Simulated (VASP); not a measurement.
A run of VASP 6.6.1 is set up as follows.

INCAR

```
  PREC = Accurate
  ENCUT = 520
  EDIFF = 1E-7
  ISMEAR = -1
  SIGMA = 0.01
  LREAL = Auto
  LASPH = True
  NELM = 120
  ALGO = Normal
  ISIF = 2
  LWAVE = False
  LCHARG = False
  GGA = PE
  IBRION = 2
  NSW = 90
  EDIFFG = -0.02
  NELECT = 130.0
  GGA_COMPAT = False
  NELMIN = 4
```

The input KPOINTS:

```
regular mesh
0
Gamma
  1 1 1
```

Contents of POSCAR:

```
Si16HC16
1.0
   -4.3797050000      4.3797050000     -4.3797050000
    4.3797050000      4.3797050000      4.3797050000
    4.3797050000     -4.3797050000     -4.3797050000
Si C H
16 16 1
Direct
    0.0000000000      0.0000000000      0.7500000000
    0.0000000000      0.2500000000      0.5000000000
    0.0000000000      0.5000000000      0.2500000000
    0.0000000000      0.7500000000      0.0000000000
    0.2500000000      0.0000000000      0.5000000000
    0.2500000000      0.2500000000      0.2500000000
    0.2500000000      0.5000000000      0.0000000000
    0.2500000000      0.7500000000      0.7500000000
    0.5000000000      0.0000000000      0.2500000000
    0.5000000000      0.2500000000      0.0000000000
    0.5000000000      0.5000000000      0.7500000000
    0.5000000000      0.7500000000      0.5000000000
    0.7500000000      0.0000000000      0.0000000000
    0.7500000000      0.2500000000      0.7500000000
    0.7500000000      0.5000000000      0.5000000000
    0.7500000000      0.7500000000      0.2500000000
    0.0000000000      0.0000000000      0.0000000000
    0.0000000000      0.2500000000      0.7500000000
    0.0000000000      0.5000000000      0.5000000000
    0.0000000000      0.7500000000      0.2500000000
    0.2500000000      0.0000000000      0.7500000000
    0.2500000000      0.2500000000      0.5000000000
    0.2500000000      0.5000000000      0.2500000000
    0.2500000000      0.7500000000      0.0000000000
    0.5000000000      0.0000000000      0.5000000000
    0.5000000000      0.2500000000      0.2500000000
    0.5000000000      0.5000000000      0.0000000000
    0.5000000000      0.7500000000      0.7500000000
    0.7500000000      0.0000000000      0.2500000000
    0.7500000000      0.2500000000      0.0000000000
    0.7500000000      0.5000000000      0.7500000000
    0.7500000000      0.7500000000      0.5000000000
    0.0000000000      0.5000000000      0.0000000000
```

Potentials or basis: VASP PAW PBE potentials, release 64 (Si, C, H).

The run is started by

```bash
$ cat potpaw_PBE.64/Si/POTCAR potpaw_PBE.64/C/POTCAR potpaw_PBE.64/H/POTCAR > POTCAR
$ mpirun -np 1 vasp_gam > vasp.out
```

Question: What does it give for the energy gained by relaxing?

Answer: 8.2 meV/atom.

Final structure:
```xyz
33
Lattice="-4.3797 4.3797 -4.3797 4.3797 4.3797 4.3797 4.3797 -4.3797 -4.3797" Properties=species:S:1:pos:R:3 pbc="T T T"
Si    7.6493    1.0994    1.0994
Si    3.2696   -1.0994   -1.0994
Si    3.2604    1.1193    1.1193
Si    3.2604    3.2604    3.2604
Si    1.1101   -1.0994   -3.2803
Si    1.0994    1.0994   -1.1101
Si    1.1193    3.2604    1.1193
Si    5.4791    1.1101   -1.0994
Si   -1.0994    1.1101   -3.2803
Si    3.2803   -1.1101   -5.4791
Si    3.2803    1.0994   -3.2696
Si    3.2803    3.2803   -1.1101
Si    5.4791    3.2696   -3.2803
Si    1.1193    1.1193   -5.4990
Si    1.0994    3.2803   -3.2696
Si    1.1101    5.4791   -1.0994
C     4.3776    4.3776    4.3776
C     4.3389   -2.1899   -2.1899
C     4.3776    0.0021    0.0021
C     4.4205    2.1899    2.1899
C     2.1899   -2.1899   -4.3797
C     2.1899    0.0000   -2.1899
C     2.1899    2.1899   -0.0408
C     2.1899    4.4205    2.1899
C     0.0021    0.0021   -4.3819
C     0.0000    2.1899   -2.1899
C     4.3819   -0.0021   -4.3776
C     4.3797    2.1899   -2.1899
C    -2.1899    2.1899   -4.3797
C    -2.1899    4.3389   -2.1899
C     2.1899    2.1899   -4.3389
C     2.1899    4.3797   -2.1899
H     2.1899    2.1899    2.1899
```

Caveat: the k points lie up to 1.01 Å⁻¹ apart, too coarse for converged energies, forces and pressures; the cell carries a net charge on a neutralising background, which shifts energy and pressure.

The PBE relaxation behind this (33 atoms in its input) took 5.9 min (wall time) on one MPI rank of Intel Xeon (Emerald Rapids). The host was shared with other jobs, which can slow a run.
